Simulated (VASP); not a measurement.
# GaMo2 (P6/mmm) in VASP: notebook

Runs on GaMo2. Level: PBE. Tasks: relaxation of cell and atoms, single point.

All numbers are computed with VASP 6.6.1; they aren't measurements. Logs are shortened: lines on timing, memory, paths and dates and some standing lists are left out, and cuts for length are marked.

### 1 The cell of the first run

Symmetry: P6/mmm, No. 191, hexagonal system. The conventional cell has a = 4.537 Å, b = 4.537 Å, c = 2.701 Å, α = 90.00°, β = 90.00°, γ = 120.00°. Within 3.6 Å of Ga (site symmetry 6/mmm) lie 2 Ga at 2.70 Å and 12 Mo at 2.95 Å. Mo (site symmetry -6m2) has 5 Mo at 2.62 to 2.70 Å and 6 Ga at 2.95 Å within 3.5 Å.

### 2 Relaxation of cell and atoms, PBE

INCAR reads:

```
SYSTEM = GaMo2
ALGO = Normal
EDIFF = 1E-7
EDIFFG = -0.04
ENCUT = 500
GGA = PE
GGA_COMPAT = .FALSE.
IBRION = 2
ISIF = 3
ISMEAR = 0
LASPH = .TRUE.
LCHARG = .FALSE.
LREAL = .FALSE.
LWAVE = .FALSE.
NELM = 120
NELMIN = 4
NSW = 90
PREC = Accurate
SIGMA = 0.1
```

KPOINTS reads:

```
k-points
0
G
  6 6 6
  0 0 0
```

POSCAR reads:

```
GaMo2
1.0
    4.5367124834      0.0000000000      0.0000000000
   -2.2683562417      3.9289082603      0.0000000000
    0.0000000000      0.0000000000      2.7012453557
Ga Mo
1 2
Direct
    0.0000000000      0.0000000000      0.0000000000
    0.3333333333      0.6666666667      0.5000000000
    0.6666666667      0.3333333333      0.5000000000
```

Potentials or basis: VASP PAW PBE potentials, release 64 (Ga_d, Mo_sv).

Started as:

```sh
$ cat potpaw_PBE.64/Ga_d/POTCAR potpaw_PBE.64/Mo_sv/POTCAR > POTCAR
$ mpirun -np 1 vasp_std > vasp.out
```

OUTCAR:

```text
SYSTEM = GaMo2
   EDIFF = 1E-7
   EDIFFG = -0.04
   ENCUT = 500
   GGA = PE
   IBRION = 2
   ISIF = 3
   ISMEAR = 0
   LASPH = .TRUE.
   LREAL = .FALSE.
   NELM = 120
   NELMIN = 4
   NSW = 90
   PREC = Accurate

 ion  position               nearest neighbor table
   1  0.000  0.000  0.000-   2 2.95   3 2.95   2 2.95   3 2.95   3 2.95   3 2.95   2 2.95   2 2.95
                             3 2.95   3 2.95   2 2.95   2 2.95
   2  0.333  0.667  0.500-   3 2.62   3 2.62   3 2.62   1 2.95   1 2.95   1 2.95   1 2.95   1 2.95
                             1 2.95
   3  0.667  0.333  0.500-   2 2.62   2 2.62   2 2.62   1 2.95   1 2.95   1 2.95   1 2.95   1 2.95
                             1 2.95

  LATTYP: Found a hexagonal cell.
 ALAT       =     4.5367124834
 C/A-ratio  =     0.5954191203

  Lattice vectors:

 A1 = (   4.5367124834,   0.0000000000,   0.0000000000)
 A2 = (  -2.2683562417,   3.9289082603,   0.0000000000)
 A3 = (   0.0000000000,   0.0000000000,   2.7012453557)

Analysis of symmetry for initial positions (statically):
=====================================================================
 Subroutine PRICEL returns:
 Original cell was already a primitive cell.

 Routine SETGRP: Setting up the symmetry group for a
 hexagonal supercell.

 Subroutine GETGRP returns: Found 24 space group operations
 (whereof 24 operations were pure point group operations)
 out of a pool of 24 trial point group operations.

The static configuration has the point symmetry D_6h.

Analysis of symmetry for dynamics (positions and initial velocities):
=====================================================================
 Subroutine PRICEL returns:
 Original cell was already a primitive cell.

 Routine SETGRP: Setting up the symmetry group for a
 hexagonal supercell.

 Subroutine GETGRP returns: Found 24 space group operations
 (whereof 24 operations were pure point group operations)
 out of a pool of 24 trial point group operations.

The dynamic configuration has the point symmetry D_6h.

 Subroutine INISYM returns: Found 24 space group operations
 (whereof 24 operations are pure point group operations),
 and found     1 'primitive' translations

----------------------------------------------------------------------------------------

                                     Primitive cell

  volume of cell :      48.1479

  direct lattice vectors                    reciprocal lattice vectors
     4.536712483  0.000000000  0.000000000     0.220423931  0.127261816  0.000000000
    -2.268356242  3.928908260  0.000000000     0.000000000  0.254523632  0.000000000
     0.000000000  0.000000000  2.701245356     0.000000000  0.000000000  0.370199618

  length of vectors
     4.536712483  4.536712483  2.701245356     0.254523632  0.254523632  0.370199618

  position of ions in fractional coordinates (direct lattice)
     0.000000000  0.000000000  0.000000000
     0.333333333  0.666666667  0.500000000
     0.666666667  0.333333333  0.500000000

  ion indices of the primitive-cell ions
   primitive index   ion index
                 1           1
                 2           2
                 3           3

----------------------------------------------------------------------------------------

 KPOINTS: k-points

Automatic generation of k-mesh.
 Grid dimensions read from file:
 generate k-points for:    6    6    6

 Generating k-lattice:

  Cartesian coordinates                     Fractional coordinates (reciprocal lattice)
     0.036737322  0.021210303  0.000000000     0.166666667  0.000000000  0.000000000
     0.000000000  0.042420605  0.000000000     0.000000000  0.166666667  0.000000000
     0.000000000  0.000000000  0.061699936     0.000000000  0.000000000  0.166666667

  Length of vectors
     0.042420605  0.042420605  0.061699936

  Shift w.r.t. Gamma in fractional coordinates (k-lattice)
     0.000000000  0.000000000  0.000000000

 Subroutine IBZKPT returns following result:
 ===========================================

 Found     28 irreducible k-points:

 Following reciprocal coordinates:
            Coordinates               Weight
  0.000000  0.000000  0.000000      1.000000
  0.166667  0.000000  0.000000      6.000000
  0.333333  0.000000  0.000000      6.000000
  0.500000  0.000000  0.000000      3.000000
  0.166667  0.166667  0.000000      6.000000
  0.333333  0.166667  0.000000     12.000000
[... 16 lines left out ...]
  0.166667  0.000000  0.500000      6.000000
  0.333333  0.000000  0.500000      6.000000
 [... further k-points ...]
   k-points           NKPTS =     28   k-points in BZ     NKDIM =     28   number of bands    NBANDS=     24
   number of dos      NEDOS =    301   number of ions     NIONS =      3
   total plane-waves  NPLWV =  25920
   dimension x,y,z NGX =    36 NGY =   36 NGZ =   20
   dimension x,y,z NGXF=    72 NGYF=   72 NGZF=   40
   ions per type =               1   2
   NGX,Y,Z   is equivalent  to a cutoff of  13.19, 13.19, 12.31 a.u.
   NGXF,Y,Z  is equivalent  to a cutoff of  26.38, 26.38, 24.62 a.u.
 SYSTEM =  GaMo2
   PREC   = accura    normal or accurate (medium, high low for compatibility)
   ISTART =      0    job   : 0-new  1-cont  2-samecut
   ICHARG =      2    charge: 1-file 2-atom 10-const
   ISPIN  =      1    spin polarized calculation?
   LNONCOLLINEAR =      F non collinear calculations
   LSORBIT =      F    spin-orbit coupling
   LASPH  =      T    aspherical Exc in radial PAW
   ENCUT  =  500.0 eV  36.75 Ry    6.06 a.u.   8.27  8.27  4.92*2*pi/ulx,y,z
   NELM   =    120;   NELMIN=  4; NELMDL= -5     # of ELM steps
   EDIFF  = 0.1E-06   stopping-criterion for ELM
   LREAL  =      F    real-space projection
   EDIFFG = -.4E-01   stopping-criterion for IOM
   NSW    =     90    number of steps for IOM
   IBRION =      2    ionic relax: 0-MD 1-quasi-New 2-CG
   NFREE  =      1    steps in history (QN), initial steepest desc. (CG)
   ISIF   =      3    stress and relaxation
   ISYM   =      2    0-nonsym 1-usesym 2-fastsym
   POTIM  = 0.5000    time-step for ionic-motion
   TEBEG  =    0.0;   TEEND  =   0.0 temperature during run
   PSTRESS=    0.0 pullay stress
   NELECT =      41.0000    total number of electrons
   NUPDOWN=      -1.0000    fix difference up-down
   EMIN   =  10.00;   EMAX   =-10.00  energy-range for DOS
   EFERMI =   0.00;   METHOD = LEGACY
   ISMEAR =     0;   SIGMA  =   0.10  broadening in eV -4-tet -1-fermi 0-gaus
   EFERMI_NEDOS =   21; number of points for ismear=-14 and -15
   IALGO  =     38    algorithm
   IMIX   =      4    mixing-type and parameters
     AMIX     =   0.40;   BMIX     =  1.00
     AMIX_MAG =   1.60;   BMIX_MAG =  1.00
  volume/ion in A,a.u.               =      16.05       108.31
  Fermi-wavevector in a.u.,A,eV,Ry     =   1.551709  2.932306 32.760136  2.407802
  Thomas-Fermi vector in A             =   2.656190
   LORBIT       =      0    0 simple, 1 ext, 2 COOP (PROOUT), +10 PAW based schemes
   GGA     = PE    functional components
   LHFCALC =     F    Hartree Fock is set to
   AEXX    =    0.0000 exact exchange contribution
   IVDW    =     0    specifies the selected vdW correction
   LEPSILON=     F    determine dielectric tensor
   LRPA    =     F    only Hartree local field effects (RPA)
 conjugate gradient relaxation of ions
 non-spin polarized calculation
 Gauss-broadening in eV      SIGMA  =   0.10
  energy-cutoff  :      500.00
  volume of cell :       48.15
 maximum number of plane-waves:      1254
 NGX is ok and might be reduce to    36

--------------------------------------- Ionic step        1  -------------------------------------------

 number of electron      41.0000003 magnetization

 Free energy of the ion-electron system (eV)
  ---------------------------------------------------
  ext. energy  EPLUGINS =         0.00000000
  ---------------------------------------------------
  free energy    TOTEN  =       -23.97993712 eV

  energy without entropy =      -23.96310730  energy(sigma->0) =      -23.97152221

------------------------ aborting loop because EDIFF is reached ----------------------------------------

  FORCE on cell =-STRESS in cart. coord.  units (eV):
  Direction    XX          YY          ZZ          XY          YZ          ZX
  --------------------------------------------------------------------------------------
  -------------------------------------------------------------------------------------
  Total       -0.2328305     -0.2328305     -0.7467977      0.0000000      0.0000000     -0.0000000
  in kB       -7.7477072     -7.7477072    -24.8505704      0.0000000      0.0000000     -0.0000000
  external PRESSURE =     -13.4486616 kB  Pullay stress =       0.0000000 kB
[... 96 lines left out ...]
  energy  without entropy=      -23.9653027434  energy(sigma->0) =      -23.97394259

--------------------------------------- Ionic step        4  -------------------------------------------

 number of electron      41.0000001 magnetization

 Free energy of the ion-electron system (eV)
  ---------------------------------------------------
  ext. energy  EPLUGINS =         0.00000000
  ---------------------------------------------------
  free energy    TOTEN  =       -23.98365491 eV

  energy without entropy =      -23.96579839  energy(sigma->0) =      -23.97472665

 E-fermi :  10.7299     XC(G=0): -12.7985

 val. band max:       10.7135455447   @ k =   0.1667   0.0000   0.1667
 cond. band min:      10.7387932703   @ k =   0.1667   0.1667   0.3333
 fundamental gap:      0.0252477257
 Fermi energy:        10.7299237851

 k-point     1 :       0.0000    0.0000    0.0000
  band No.  band energies     occupation
      1     -50.3719      2.00000
      2     -50.1046      2.00000
      3     -24.7671      2.00000
      4     -24.7671      2.00000
      5     -23.9669      2.00000
      6     -23.8771      2.00000
[... 637 lines left out ...]
     23      12.3026      0.00000
     24      13.0077      0.00000

 [... further k-points ...]
[... 5 lines left out ...]
  --------------------------------------------------------------------------------------
  -------------------------------------------------------------------------------------
  Total        0.0227744      0.0227744     -0.0427222      0.0000000     -0.0000000      0.0000000
  in kB        0.7642338      0.7642338     -1.4336180      0.0000000     -0.0000000      0.0000000
  external PRESSURE =       0.0316165 kB  Pullay stress =       0.0000000 kB
[... 18 lines left out ...]
  FREE ENERGIE OF THE ION-ELECTRON SYSTEM (eV)
  ---------------------------------------------------
  free  energy   TOTEN  =       -23.9836549108 eV

  energy  without entropy=      -23.9657983927  energy(sigma->0) =      -23.97472665

 reached required accuracy - stopping structural energy minimisation
```

Wall time 2.3 min (1 thread of Intel Xeon 8481C, shared host); peak memory 0.19 GiB.

Results:

* Free energy: -23.9837 eV
* Relaxed volume: 15.92 Å³/atom
* Relaxed cell: a = 4.541 Å, b = 4.541 Å, c = 2.674 Å, α = 90.00°, β = 90.00°, γ = 120.00°
* Space group after relaxing (to 0.1 Å): P6/mmm (No. 191)
* Energy gained by relaxing: 1.2 meV/atom
* Ionic steps: 4
* Pressure after relaxing: 0.0 GPa
* Band gap on the k mesh: zero (an odd number of electrons rules out a gap without spin polarisation)

Step by step:
```csv
step,energy change (eV),largest force (eV/Å),pressure (GPa),volume (Å³)
1,0.0000,0.0000,-1.34,48.15
2,0.0002,0.0000,2.22,47.21
3,-0.0026,0.0000,0.36,47.69
4,-0.0037,0.0000,0.00,47.75
```

Final structure:
```
CELL_PARAMETERS angstrom
4.54071 0.00000 0.00000
-2.27036 3.93237 0.00000
0.00000 0.00000 2.67394
ATOMIC_POSITIONS crystal
Ga 0.00000 0.00000 0.00000
Mo 0.33333 0.66667 0.50000
Mo 0.66667 0.33333 0.50000
```

Caveat: the k points lie up to 0.39 Å⁻¹ apart in the final cell, too coarse for converged energies and pressures of a metal.

### 3 Single point, PBE

INCAR reads:

```
ALGO = Normal ; EDIFF = 1E-6
ENCUT = 500 ; GGA = PE
GGA_COMPAT = False ; ISIF = 2
ISMEAR = 0 ; LASPH = True
LCHARG = False ; LREAL = False
LWAVE = False ; NBANDS = 28
NELM = 120 ; PREC = Accurate
SIGMA = 0.1
```

KPOINTS reads:

```
k-points
0
Gamma
  6 6 4
```

POSCAR is that of step 2.

Potentials or basis: VASP PAW PBE potentials, release 64 (Ga_d, Mo_sv).

Started as:

```sh
$ cat potpaw_PBE.64/Ga_d/POTCAR potpaw_PBE.64/Mo_sv/POTCAR > POTCAR
$ mpirun -np 1 vasp_std > vasp.out
```

Wall time 23 s (1 thread of Intel Xeon 8481C, shared host); peak memory 0.17 GiB.

The run converged. Its results:

```
Free energy            : -23.6752 eV
Pressure               : 0.5 GPa
Band gap on the k mesh : zero (an odd number of electrons rules out a gap without spin polarisation)
```

Stress tensor (GPa, compression positive):
```
0.48 0.00 0.00
0.00 0.48 0.00
0.00 0.00 0.40
```

Levels at points of the mesh, in eV from the Fermi level:
| k point | band 16 | band 17 | band 18 | band 19 | band 20 | band 21 | band 22 | band 23 | band 24 | band 25 |
| --- | --- | --- | --- | --- | --- | --- | --- | --- | --- | --- |
| (0.00, 0.00, 0.00) | -3.82 | -3.82 | -2.57 | -1.28 | -1.28 | 0.75 | 0.75 | 1.73 | 2.65 | 2.65 |
| (0.50, 0.00, 0.00) | -3.62 | -3.42 | -3.17 | -2.67 | -0.95 | 0.50 | 0.84 | 1.31 | 2.20 | 2.20 |
| (0.00, 0.00, 0.50) | -3.86 | -3.86 | -1.94 | -1.94 | -0.76 | -0.76 | -0.24 | -0.24 | 2.71 | 4.90 |
| (0.50, 0.00, 0.50) | -4.13 | -3.00 | -1.87 | -1.65 | -1.27 | 0.01 | 1.14 | 2.19 | 2.52 | 3.47 |

Caveat: the k points lie up to 0.58 Å⁻¹ apart, too coarse for converged energies and pressures of a metal.

The gap in the log of VASP goes by the Fermi energy; the results here count the filled bands.